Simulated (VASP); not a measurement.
# Si8N (a cell with a defect) in VASP: notebook, part 2 of 2

VASP 6.6.1. Earlier steps stand in the parts before.

**4. Single point, LDA**

Contents of INCAR:

```
PREC     = Accurate       # precision mode
ENCUT    = 520            # plane-wave cutoff, eV
EDIFF    = 1E-6           # SCF threshold, eV
ISMEAR   = 0              # smearing method
SIGMA    = 0.15           # smearing width, eV
LREAL    = False          # projectors in reciprocal space
LASPH    = True           # aspherical terms in the spheres
NELM     = 80             # most SCF steps
ALGO     = Normal         # electronic algorithm
ISIF     = 2              # what is computed and relaxed
LWAVE    = False          # write WAVECAR
LCHARG   = True           # write CHGCAR
LELF     = True           # ELF
LVHAR    = True         
NBANDS   = 28             # bands
```

Contents of KPOINTS:

```
regular mesh
0
Gamma
  6 6 6
```

Contents of POSCAR:

```
Si8N
1.0
    4.6579848274      2.6892887940      1.8598059153
   -4.6579848274      2.6892887940      1.8598059153
    0.0000000000     -5.3785775880      1.8598059153
Si N
8 1
Direct
    0.0230623328      0.7214165780      0.5253456073
    0.9769376672      0.2785834220      0.4746543927
    0.7155045384      0.7155045384      0.7155045384
    0.2785834220      0.4746543927      0.9769376672
    0.4746543927      0.9769376672      0.2785834220
    0.7214165780      0.5253456073      0.0230623328
    0.2844954616      0.2844954616      0.2844954616
    0.5253456073      0.0230623328      0.7214165780
    0.0214165780      0.4253456073     -0.7769376672
```

Potentials or basis: VASP PAW LDA potentials, release 64 (Si, N).

Command:

```console
$ cat potpaw_LDA.64/Si/POTCAR potpaw_LDA.64/N/POTCAR > POTCAR
$ mpirun -np 1 vasp_std > vasp.out
```

OUTCAR:

```text
PREC = Accurate
   ENCUT = 520
   EDIFF = 1E-6
   ISMEAR = 0
   LREAL = False
   LASPH = True
   NELM = 80
   ISIF = 2

 ion  position               nearest neighbor table
   1  0.023  0.721  0.525-   9 1.95   3 2.35   2 2.35   8 2.36   6 2.36
   2  0.977  0.279  0.475-   9 1.93   7 2.35   1 2.35   5 2.36   4 2.36
   3  0.716  0.716  0.716-   8 2.35   1 2.35   6 2.35   7 2.40
   4  0.279  0.475  0.977-   7 2.35   6 2.35   5 2.36   2 2.36   9 2.36
   5  0.475  0.977  0.279-   7 2.35   8 2.35   4 2.36   2 2.36
   6  0.721  0.525  0.023-   9 2.08   3 2.35   4 2.35   8 2.36   1 2.36
   7  0.284  0.284  0.284-   9 1.91   5 2.35   2 2.35   4 2.35   3 2.40
[... 962 lines left out ...]
  external PRESSURE =      33.9581028 kB  Pullay stress =       0.0000000 kB

 VOLUME and BASIS-vectors are now :
 -----------------------------------------------------------------------------
  energy-cutoff  :      520.00
  volume of cell :      139.78
      direct lattice vectors                 reciprocal lattice vectors
     4.657984827  2.689288794  1.859805915     0.107342557  0.061974254  0.179230172
    -4.657984827  2.689288794  1.859805915    -0.107342557  0.061974254  0.179230172
     0.000000000 -5.378577588  1.859805915     0.000000000 -0.123948508  0.179230172

 POSITION                                       TOTAL-FORCE (eV/Angst)
 -----------------------------------------------------------------------------------
     -3.25292     -0.82349      2.36163        -0.244129      0.948394      0.824376
      3.25292      0.82349      3.21779         0.496298     -0.404980     -1.089402
      0.00000      0.00000      3.99210         0.043178     -0.229675      0.018104
     -0.91330     -3.22886      3.21779        -0.380166      0.077903      0.089873
     -2.33963      2.40537      3.21779         0.343926      0.216897     -0.036707
      0.91330      3.22886      2.36163         0.740829      0.265454     -0.110707
      0.00000      0.00000      1.58732         0.165481      0.148174      0.208122
      2.33963     -2.40537      2.36163        -0.496008     -0.149446     -0.154520
     -1.88150      0.00171      1.24574        -0.669409     -0.872720      0.250862
 -----------------------------------------------------------------------------------
    total drift:                               -0.000009     -0.000071      0.000173

  FREE ENERGIE OF THE ION-ELECTRON SYSTEM (eV)
  ---------------------------------------------------
  free  energy   TOTEN  =       -53.1356893254 eV

  energy  without entropy=      -53.0986772991  energy(sigma->0) =      -53.11718331
```

stdout:

```text
POSCAR found type information on POSCAR SiN
 POSCAR found :  2 types and       9 ions
 scaLAPACK will be used
 LDA part: xc-table for (Slater(with rela. corr.)+CA(PZ))
 , standard interpolation
 POSCAR, INCAR and KPOINTS ok, starting setup
 FFT: planning ... GRIDC
 FFT: planning ... GRID_SOFT
 FFT: planning ... GRID
 WAVECAR not read
 entering main loop
```

It took 3.9 min on 1 thread of AMD EPYC 9R45 (Zen 5), shared host; peak memory 0.4 GiB.

What came out:

* Free energy: -53.1357 eV
* Pressure: 3.4 GPa
* Largest force: 1.280 eV/Å
* Band gap on the k mesh: zero (an odd number of electrons rules out a gap without spin polarisation)

Forces in eV/Å, atoms in the order of the input:
```
Si  -0.244  0.948  0.824
Si   0.496 -0.405 -1.089
Si   0.043 -0.230  0.018
Si  -0.380  0.078  0.090
Si   0.344  0.217 -0.037
Si   0.741  0.265 -0.111
Si   0.165  0.148  0.208
Si  -0.496 -0.149 -0.155
N   -0.669 -0.873  0.251
```

Stress tensor (GPa, compression positive):
```
2.15 0.63 0.06
0.63 3.61 1.76
0.06 1.76 4.43
```

Levels at points of the mesh, in eV from the Fermi level:
```tsv
k point	band 15	band 16	band 17	band 18	band 19	band 20	band 21	band 22
(0.00, 0.00, 0.00)	-2.33	-1.98	-1.06	-0.03	0.11	1.37	2.03	2.32
(0.50, 0.00, 0.00)	-2.45	-1.91	-1.82	-0.66	0.43	0.89	1.38	1.60
(0.00, 0.50, 0.00)	-2.35	-1.95	-1.31	-0.46	-0.38	0.53	1.18	1.76
(0.00, 0.00, 0.50)	-1.81	-1.33	-1.21	-1.03	-0.50	0.42	0.82	2.03
(0.50, 0.50, 0.00)	-2.47	-2.08	-1.49	-1.03	0.23	0.51	1.40	1.72
(0.50, 0.00, 0.50)	-2.22	-1.63	-1.25	-0.72	-0.04	0.38	0.76	1.46
(0.00, 0.50, 0.50)	-2.38	-1.92	-1.80	-1.61	0.49	0.63	0.74	1.58
(0.50, 0.50, 0.50)	-1.34	-1.29	-0.71	-0.64	0.23	1.01	2.12	2.56
```

Caveat: an odd number of electrons without spin polarisation forces a metal; a magnetic or distorted state may lie lower.

**5. Overview**

| cell | gap on the mesh (eV) | pressure (GPa) | largest force (eV/Å) |
| --- | --- | --- | --- |
| as given, atomic positions A | none | 26.5 | 30.13 |
| as given, atomic positions B | none | 2.9 | 1.08 |
| as given, atomic positions C | none | 3.4 | 1.28 |

Alike in all rows: task single point; level LDA; potentials or basis VASP PAW LDA potentials, release 64 (Si, N); no spin polarisation; k mesh 6 × 6 × 6; cutoff (eV) 520; smearing gaussian 0.15 eV.

Caveats: an odd number of electrons without spin polarisation forces a metal; a magnetic or distorted state may lie lower.

Absolute energies hang on the potentials; compare differences alone.
